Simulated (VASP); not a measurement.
# BH2F3 in VASP: a series of runs

The runs below take BH2F3 through single point, with r2SCAN+D3(BJ).

All numbers are computed with VASP 6.6.1; they aren't measurements. Logs are shortened: lines on timing, memory, paths and dates and some standing lists are left out, and cuts for length are marked.

## 1. The cell of the first run

The cell holds an amorphous packing of atoms, 18 atoms: a = 7.355 Å, b = 7.355 Å, c = 7.355 Å, α = 90.00°, β = 90.00°, γ = 90.00°.

## 2. Single point, r2SCAN+D3(BJ)

Input file POSCAR:

```
BH2F3
1.0
    7.3545300000      0.0000000000      0.0000000000
    0.0000000000      7.3545300000      0.0000000000
    0.0000000000      0.0000000000      7.3545300000
H B F
6 3 9
Direct
    0.8852194021      0.2806024166      0.4504909351
    0.8921262777      0.2237084476      0.5334355462
    0.6000834435      0.4459713292      0.8536076688
    0.5622155766      0.4321819475      0.7611494623
    0.5363220713      0.7004003525      0.3448961487
    0.4877489092      0.6840743883      0.4317787277
    0.0338565872      0.9226972583      0.0346938224
    0.1933424785      0.5150424626      0.8849099039
    0.5764883177     -0.0153605033      0.7707803424
    0.1882382733      0.9791367486     -0.0346068007
   -0.0550305884      0.7877260450     -0.0432294573
   -0.0320813699      0.9976515039      0.1819293928
    0.2580219682      0.5853116792      1.0363057667
    0.1107344334      0.3566628234      0.8894753471
    0.2111611182      0.6008353196      0.7297994968
    0.7031757532      0.0805956846      0.8533878990
    0.4848806559      0.0569100884      0.6361430741
    0.5461553924     -0.1831038920      0.8233328239
```

Input file INCAR.step1:

```
  PREC = Accurate
  ENCUT = 520
  ISMEAR = -1
  SIGMA = 0.02
  LREAL = Auto
  LASPH = T
  NELM = 100
  NBANDS = 54
  GGA = PE
  ALGO = Normal
  EDIFF = 1E-4
  LWAVE = T
  LCHARG = F
```

Input file INCAR.step2:

```
  PREC = Accurate
  ENCUT = 520
  EDIFF = 1E-6
  ISMEAR = -1
  SIGMA = 0.02
  LREAL = Auto
  LASPH = T
  NELM = 100
  ALGO = Normal
  ISIF = 2
  LWAVE = F
  LCHARG = F
  METAGGA = R2SCAN
  LMIXTAU = T
  IVDW = 12
  VDW_S6 = 1.0
  VDW_S8 = 0.78981345
  VDW_A1 = 0.49484001
  VDW_A2 = 5.73083694
  NBANDS = 54
  ISTART = 1
```

Input file KPOINTS:

```
Automatic mesh
0
Gamma
  1 1 1
```

Potentials or basis: VASP PAW PBE potentials, release 64 (H, B, F).

Started as:

```sh
cat potpaw_PBE.64/H/POTCAR potpaw_PBE.64/B/POTCAR potpaw_PBE.64/F/POTCAR > POTCAR
cp INCAR.step1 INCAR
mpirun -np 1 vasp_gam > vasp.out
cp INCAR.step2 INCAR
mpirun -np 1 vasp_gam > vasp.out
```

OUTCAR:

```text
PREC = Accurate
   ENCUT = 520
   EDIFF = 1E-6
   ISMEAR = -1
   LREAL = Auto
   LASPH = T
   NELM = 100
   ISIF = 2
   METAGGA = R2SCAN
   IVDW = 12
   ISTART = 1
 IVDW          = 12

 ion  position               nearest neighbor table
   1  0.885  0.281  0.450-   2 0.74
   2  0.892  0.224  0.533-   1 0.74
   3  0.600  0.446  0.854-   4 0.74
   4  0.562  0.432  0.761-   3 0.74
   5  0.536  0.700  0.345-   6 0.74
   6  0.488  0.684  0.432-   5 0.74
   7  0.034  0.923  0.035-  12 1.31  10 1.31  11 1.32
   8  0.193  0.515  0.885-  15 1.31  14 1.31  13 1.32
   9  0.576  0.985  0.771-  17 1.31  18 1.31  16 1.32
  10  0.188  0.979  0.965-   7 1.31
  11  0.945  0.788  0.957-   7 1.32
  12  0.968  0.998  0.182-   7 1.31
  13  0.258  0.585  0.036-   8 1.32
  14  0.111  0.357  0.889-   8 1.31
  15  0.211  0.601  0.730-   8 1.31
  16  0.703  0.081  0.853-   9 1.32
  17  0.485  0.057  0.636-   9 1.31
  18  0.546  0.817  0.823-   9 1.31

  LATTYP: Found a simple cubic cell.
 ALAT       =     7.3545300000

  Lattice vectors:

 A1 = (   7.3545300000,   0.0000000000,   0.0000000000)
 A2 = (   0.0000000000,   7.3545300000,   0.0000000000)
 A3 = (   0.0000000000,   0.0000000000,   7.3545300000)

Analysis of symmetry for initial positions (statically):
=====================================================================
 Subroutine PRICEL returns:
 Original cell was already a primitive cell.

 Routine SETGRP: Setting up the symmetry group for a
 simple cubic supercell.

 Subroutine GETGRP returns: Found  1 space group operations
 (whereof  1 operations were pure point group operations)
 out of a pool of 48 trial point group operations.

The static configuration has the point symmetry C_1 .

Analysis of symmetry for dynamics (positions and initial velocities):
=====================================================================
 Subroutine PRICEL returns:
 Original cell was already a primitive cell.

 Routine SETGRP: Setting up the symmetry group for a
 simple cubic supercell.

 Subroutine GETGRP returns: Found  1 space group operations
 (whereof  1 operations were pure point group operations)
 out of a pool of 48 trial point group operations.

The dynamic configuration has the point symmetry C_1 .

 Subroutine INISYM returns: Found  1 space group operations
 (whereof  1 operations are pure point group operations),
 and found     1 'primitive' translations

----------------------------------------------------------------------------------------

                                     Primitive cell

  volume of cell :     397.8000

  direct lattice vectors                    reciprocal lattice vectors
     7.354530000  0.000000000  0.000000000     0.135970619  0.000000000  0.000000000
     0.000000000  7.354530000  0.000000000     0.000000000  0.135970619  0.000000000
     0.000000000  0.000000000  7.354530000     0.000000000  0.000000000  0.135970619

  length of vectors
     7.354530000  7.354530000  7.354530000     0.135970619  0.135970619  0.135970619

  position of ions in fractional coordinates (direct lattice)
     0.885219402  0.280602417  0.450490935
     0.892126278  0.223708448  0.533435546
     0.600083443  0.445971329  0.853607669
     0.562215577  0.432181947  0.761149462
     0.536322071  0.700400352  0.344896149
     0.487748909  0.684074388  0.431778728
[... 10 lines left out ...]
     0.484880656  0.056910088  0.636143074
     0.546155392  0.816896108  0.823332824

  ion indices of the primitive-cell ions
   primitive index   ion index
                 1           1
                 2           2
                 3           3
                 4           4
                 5           5
                 6           6
[... 10 lines left out ...]
                17          17
                18          18

----------------------------------------------------------------------------------------

 KPOINTS: Automatic mesh

Automatic generation of k-mesh.
 Grid dimensions read from file:
 generate k-points for:    1    1    1

 Generating k-lattice:

  Cartesian coordinates                     Fractional coordinates (reciprocal lattice)
     0.135970619  0.000000000  0.000000000     1.000000000  0.000000000  0.000000000
     0.000000000  0.135970619  0.000000000     0.000000000  1.000000000  0.000000000
     0.000000000  0.000000000  0.135970619     0.000000000  0.000000000  1.000000000

  Length of vectors
     0.135970619  0.135970619  0.135970619

  Shift w.r.t. Gamma in fractional coordinates (k-lattice)
     0.000000000  0.000000000  0.000000000

 Subroutine IBZKPT returns following result:
 ===========================================

 Found      1 irreducible k-points:

 Following reciprocal coordinates:
            Coordinates               Weight
  0.000000  0.000000  0.000000      1.000000
   k-points           NKPTS =      1   k-points in BZ     NKDIM =      1   number of bands    NBANDS=     54
   number of dos      NEDOS =    301   number of ions     NIONS =     18
   total plane-waves  NPLWV = 175616
   dimension x,y,z NGX =    56 NGY =   56 NGZ =   56
   dimension x,y,z NGXF=   112 NGYF=  112 NGZF=  112
   ions per type =               6   3   9
   NGX,Y,Z   is equivalent  to a cutoff of  12.66, 12.66, 12.66 a.u.
   NGXF,Y,Z  is equivalent  to a cutoff of  25.32, 25.32, 25.32 a.u.
 SYSTEM =  unknown system
   PREC   = accura    normal or accurate (medium, high low for compatibility)
   ISTART =      1    job   : 0-new  1-cont  2-samecut
   ICHARG =      0    charge: 1-file 2-atom 10-const
   ISPIN  =      1    spin polarized calculation?
   LNONCOLLINEAR =      F non collinear calculations
   LSORBIT =      F    spin-orbit coupling
   LASPH  =      T    aspherical Exc in radial PAW
   ENCUT  =  520.0 eV  38.22 Ry    6.18 a.u.  13.67 13.67 13.67*2*pi/ulx,y,z
   NELM   =    100;   NELMIN=  2; NELMDL=  0     # of ELM steps
   EDIFF  = 0.1E-05   stopping-criterion for ELM
   LREAL  =      T    real-space projection
   EDIFFG = 0.1E-04   stopping-criterion for IOM
   NSW    =      0    number of steps for IOM
   IBRION =     -1    ionic relax: 0-MD 1-quasi-New 2-CG
   NFREE  =      0    steps in history (QN), initial steepest desc. (CG)
   ISIF   =      2    stress and relaxation
   ISYM   =      2    0-nonsym 1-usesym 2-fastsym
   POTIM  = 0.5000    time-step for ionic-motion
   TEBEG  =    0.0;   TEEND  =   0.0 temperature during run
   PSTRESS=    0.0 pullay stress
   NELECT =      78.0000    total number of electrons
   NUPDOWN=      -1.0000    fix difference up-down
   EMIN   =  10.00;   EMAX   =-10.00  energy-range for DOS
   EFERMI =   0.00;   METHOD = LEGACY
   ISMEAR =    -1;   SIGMA  =   0.02  broadening in eV -4-tet -1-fermi 0-gaus
   EFERMI_NEDOS =   21; number of points for ismear=-14 and -15
   IALGO  =     38    algorithm
   IMIX   =      4    mixing-type and parameters
     AMIX     =   0.40;   BMIX     =  1.00
     AMIX_MAG =   1.60;   BMIX_MAG =  1.00
  volume/ion in A,a.u.               =      22.10       149.14
  Fermi-wavevector in a.u.,A,eV,Ry     =   0.951082  1.797285 12.307253  0.904558
  Thomas-Fermi vector in A             =   2.079519
   LORBIT       =      0    0 simple, 1 ext, 2 COOP (PROOUT), +10 PAW based schemes
   METAGGA = R2SCAN    functional components
   LHFCALC =     F    Hartree Fock is set to
   AEXX    =    0.0000 exact exchange contribution
   IVDW    =    12    specifies the selected vdW correction
   LEPSILON=     F    determine dielectric tensor
   LRPA    =     F    only Hartree local field effects (RPA)
 non-spin polarized calculation
  energy-cutoff  :      520.00
  volume of cell :      397.80
 maximum number of plane-waves:      5390
 NGX is ok and might be reduce to    54
   NGX = 27   NGY = 27   NGZ = 27

 number of electron      78.0000005 magnetization

 Free energy of the ion-electron system (eV)
  ---------------------------------------------------
  ext. energy  EPLUGINS =         0.00000000
  ---------------------------------------------------
  free energy    TOTEN  =      -105.43234178 eV

  energy without entropy =     -105.43234178  energy(sigma->0) =     -105.43234178

 E-fermi :  -7.7007     XC(G=0):  -4.8563

 val. band max:       -8.2160813720   @ k =   0.0000   0.0000   0.0000
 cond. band min:       1.4506016129   @ k =   0.0000   0.0000   0.0000
 fundamental gap:      9.6666829849
 Fermi energy:        -7.7007491789

 k-point     1 :       0.0000    0.0000    0.0000
  band No.  band energies     occupation
      1     -31.6282      2.00000
      2     -31.5091      2.00000
      3     -31.4199      2.00000
      4     -30.6259      2.00000
      5     -30.5441      2.00000
      6     -30.5091      2.00000
[... 43 lines left out ...]
     50       5.0438      0.00000
     51       5.0801      0.00000
 [bands above 51 left out]

------------------------ aborting loop because EDIFF is reached ----------------------------------------

 Edisp (eV)   -0.19018

 E8    (eV) :    -0.0325

  FORCE on cell =-STRESS in cart. coord.  units (eV):
  Direction    XX          YY          ZZ          XY          YZ          ZX
  --------------------------------------------------------------------------------------
  -------------------------------------------------------------------------------------
  Total      -0.15198     0.92753     0.57682     0.37413     0.18356     0.17913
  in kB      -0.61211     3.73573     2.32320     1.50685     0.73930     0.72147
  external pressure =        1.82 kB  Pullay stress =        0.00 kB

 VOLUME and BASIS-vectors are now :
 -----------------------------------------------------------------------------
  energy-cutoff  :      520.00
  volume of cell :      397.80
      direct lattice vectors                 reciprocal lattice vectors
     7.354530000  0.000000000  0.000000000     0.135970619  0.000000000  0.000000000
     0.000000000  7.354530000  0.000000000     0.000000000  0.135970619  0.000000000
     0.000000000  0.000000000  7.354530000     0.000000000  0.000000000  0.135970619

 POSITION                                       TOTAL-FORCE (eV/Angst)
 -----------------------------------------------------------------------------------
      6.51037      2.06370      3.31315        -0.006494     -0.007642     -0.006288
      6.56117      1.64527      3.92317         0.012080      0.021307      0.025567
      4.41333      3.27991      6.27788        -0.015712      0.006251      0.039179
      4.13483      3.17850      5.59790        -0.013140     -0.012498     -0.041064
      3.94440      5.15112      2.53655         0.013517      0.007708     -0.018576
      3.58716      5.03105      3.17553        -0.016507     -0.001530      0.023149
[... 10 lines left out ...]
      3.56607      0.41855      4.67853        -0.176514      0.102366     -0.170039
      4.01672      6.00789      6.05523        -0.073588     -0.215661      0.032060
 -----------------------------------------------------------------------------------
    total drift:                               -0.002607      0.003341     -0.003367

  FREE ENERGIE OF THE ION-ELECTRON SYSTEM (eV)
  ---------------------------------------------------
  free  energy   TOTEN  =      -105.6225251836 eV

  energy  without entropy=     -105.6225251836  energy(sigma->0) =     -105.62252518
```

Run time: 4.6 min. Hardware: 1 thread of AMD EPYC 7R43 (Zen 3), shared host; peak memory 0.4 GiB.

Results:

* Free energy: -105.6225 eV
* Pressure: 0.2 GPa
* Largest force: 0.358 eV/Å
* Band gap on the k mesh: 9.67 eV
* Dispersion energy per atom: -0.011 eV

Forces in eV/Å, atoms in the order of the input:
```
H   -0.006 -0.008 -0.006
H    0.012  0.021  0.026
H   -0.016  0.006  0.039
H   -0.013 -0.012 -0.041
H    0.014  0.008 -0.019
H   -0.017 -0.002  0.023
B   -0.031  0.049  0.044
B   -0.021 -0.032 -0.030
B   -0.006 -0.081  0.008
F    0.255  0.078 -0.151
F   -0.111 -0.264 -0.160
F   -0.095  0.127  0.251
F    0.109  0.111  0.218
F   -0.148 -0.244  0.043
F    0.064  0.176 -0.272
F    0.261  0.180  0.166
F   -0.177  0.102 -0.170
F   -0.074 -0.216  0.032
```

Caveat: the k points lie up to 0.85 Å⁻¹ apart; the PAW data sets were made with another functional, which shifts forces and pressure a little.

## 3. Single point, r2SCAN+D3(BJ)

Input file POSCAR:

```
BH2F3
1.0
    7.3545300000      0.0000000000      0.0000000000
    0.0000000000      7.3545300000      0.0000000000
    0.0000000000      0.0000000000      7.3545300000
H B F
6 3 9
Direct
    0.8594838827      0.2777471844      0.4435905490
    0.9252936625      0.2031129114      0.4561134430
    0.6030976827      0.4348748322      0.8555679289
    0.5699344486      0.3898141690      0.7684379559
    0.5407551536      0.6802746063      0.3438425025
    0.4823829667      0.6604636870      0.4256016360
    0.0308109424      0.9208202292      0.0310148983
    0.1892031170      0.5141457034      0.8865012448
    0.5742039260     -0.0011829444      0.7629447429
    0.1760547581      0.9767313479     -0.0462300106
   -0.0450198721      0.7794243820     -0.0274932593
   -0.0338158931      0.9950601874      0.1826085419
    0.2757620133      0.5747750026      1.0320849871
    0.1071720423      0.3560254700      0.8764122248
    0.2106456837      0.5991817288      0.7374502517
    0.7125268372      0.0815687746      0.8568596498
    0.4808736928      0.0798011566      0.6423659976
    0.5477848347     -0.1647148084      0.8305629320
```

Input file INCAR.step1:

```
PREC = Accurate
ENCUT = 520
ISMEAR = -1
SIGMA = 0.02
LREAL = Auto
LASPH = T
NELM = 80
NBANDS = 54
GGA = PE
ALGO = Normal
EDIFF = 1E-4
LWAVE = T
LCHARG = F
```

Input file INCAR.step2:

```
PREC = Accurate
ENCUT = 520
EDIFF = 1E-7
ISMEAR = -1
SIGMA = 0.02
LREAL = Auto
LASPH = T
NELM = 80
ALGO = Normal
ISIF = 2
LWAVE = F
LCHARG = F
METAGGA = R2SCAN
LMIXTAU = T
IVDW = 12
VDW_S6 = 1.0
VDW_S8 = 0.78981345
VDW_A1 = 0.49484001
VDW_A2 = 5.73083694
NBANDS = 54
ISTART = 1
```

KPOINTS is that of step 2.

Potentials or basis: VASP PAW PBE potentials, release 64 (H, B, F).

Started as:

```sh
cat potpaw_PBE.64/H/POTCAR potpaw_PBE.64/B/POTCAR potpaw_PBE.64/F/POTCAR > POTCAR
cp INCAR.step1 INCAR
mpirun -np 1 vasp_gam > vasp.out
cp INCAR.step2 INCAR
mpirun -np 1 vasp_gam > vasp.out
```

OUTCAR:

```text
PREC = Accurate
   ENCUT = 520
   EDIFF = 1E-7
   ISMEAR = -1
   LREAL = Auto
   LASPH = T
   NELM = 80
   ISIF = 2
   METAGGA = R2SCAN
   IVDW = 12
   ISTART = 1
 IVDW          = 12

 ion  position               nearest neighbor table
   1  0.859  0.278  0.444-   2 0.74
   2  0.925  0.203  0.456-   1 0.74
[... 279 lines left out ...]
  -------------------------------------------------------------------------------------
  Total       1.47764     6.10810     2.36017     2.72231    -1.56998    -0.70362
  in kB       5.95133    24.60094     9.50582    10.96436    -6.32326    -2.83388
  external pressure =       13.35 kB  Pullay stress =        0.00 kB

 VOLUME and BASIS-vectors are now :
 -----------------------------------------------------------------------------
  energy-cutoff  :      520.00
  volume of cell :      397.80
      direct lattice vectors                 reciprocal lattice vectors
     7.354530000  0.000000000  0.000000000     0.135970619  0.000000000  0.000000000
     0.000000000  7.354530000  0.000000000     0.000000000  0.135970619  0.000000000
     0.000000000  0.000000000  7.354530000     0.000000000  0.000000000  0.135970619

 POSITION                                       TOTAL-FORCE (eV/Angst)
 -----------------------------------------------------------------------------------
      6.32110      2.04270      3.26240        -0.110087      0.127260      0.023701
      6.80510      1.49380      3.35450         0.090759     -0.083963      0.035181
      4.43550      3.19830      6.29230        -0.250724     -0.227338     -0.551499
      4.19160      2.86690      5.65150         0.199185      0.386598      0.544567
      3.97700      5.00310      2.52880        -0.209197     -0.058773      0.293253
      3.54770      4.85740      3.13010         0.207858      0.074620     -0.278191
[... 10 lines left out ...]
      3.53660      0.58690      4.72430        -0.849347      0.581695     -1.306738
      4.02870      6.14313      6.10840        -0.717349     -0.545684     -0.744266
 -----------------------------------------------------------------------------------
    total drift:                                0.001318      0.001382     -0.006423

  FREE ENERGIE OF THE ION-ELECTRON SYSTEM (eV)
  ---------------------------------------------------
  free  energy   TOTEN  =      -105.0683120529 eV

  energy  without entropy=     -105.0683120529  energy(sigma->0) =     -105.06831205
```

OUTCAR.step1:

```text
PREC = Accurate
   ENCUT = 520
   ISMEAR = -1
   LREAL = Auto
   LASPH = T
   NELM = 80
[... 301 lines left out ...]
      3.97700      5.00310      2.52880        -0.045426     -0.007985      0.061901
      3.54770      4.85740      3.13010         0.043571      0.014208     -0.053753
[... 10 lines left out ...]
      3.53660      0.58690      4.72430        -1.168685      0.854091     -1.727998
      4.02870      6.14313      6.10840        -0.771234     -1.008660     -0.548148
 -----------------------------------------------------------------------------------
    total drift:                                0.000618      0.005367     -0.009716

  FREE ENERGIE OF THE ION-ELECTRON SYSTEM (eV)
  ---------------------------------------------------
  free  energy   TOTEN  =       -89.2556966556 eV

  energy  without entropy=      -89.2556966556  energy(sigma->0) =      -89.25569666
```

Run time: 5 min. Hardware: 1 thread of AMD EPYC 7R43 (Zen 3), shared host; peak memory 0.4 GiB.

Results:

- Free energy: -105.0683 eV
- Pressure: 1.3 GPa
- Largest force: 4.028 eV/Å
- Band gap on the k mesh: 9.40 eV
- Dispersion energy per atom: -0.011 eV

Forces on the atoms (eV/Å):
```
H   -0.110  0.127  0.024
H    0.091 -0.084  0.035
H   -0.251 -0.227 -0.551
H    0.199  0.387  0.545
H   -0.209 -0.059  0.293
H    0.208  0.075 -0.278
B   -0.097  1.824  2.478
B    0.806 -0.983  0.972
B    2.341 -0.344  3.260
F    1.739  1.104 -0.825
F   -1.901 -3.198 -1.430
F    0.229  0.229 -0.268
F   -0.457 -0.230  0.419
F   -0.450 -0.380  0.744
F    0.108  1.623 -2.185
F   -0.679  0.099 -1.181
F   -0.849  0.582 -1.307
F   -0.717 -0.546 -0.744
```

Stress tensor (GPa, compression positive):
```
 0.60  1.10 -0.28
 1.10  2.46 -0.63
-0.28 -0.63  0.95
```

Levels at points of the mesh, in eV from the valence-band top:
```
           k point  band 37  band 38  band 39  band 40  band 41  band 42
(0.00, 0.00, 0.00)    -0.25    -0.14     0.00     9.40    10.15    10.55
```

Caveat: the k points lie up to 0.85 Å⁻¹ apart; the PAW data sets were made with another functional, which shifts forces and pressure a little.
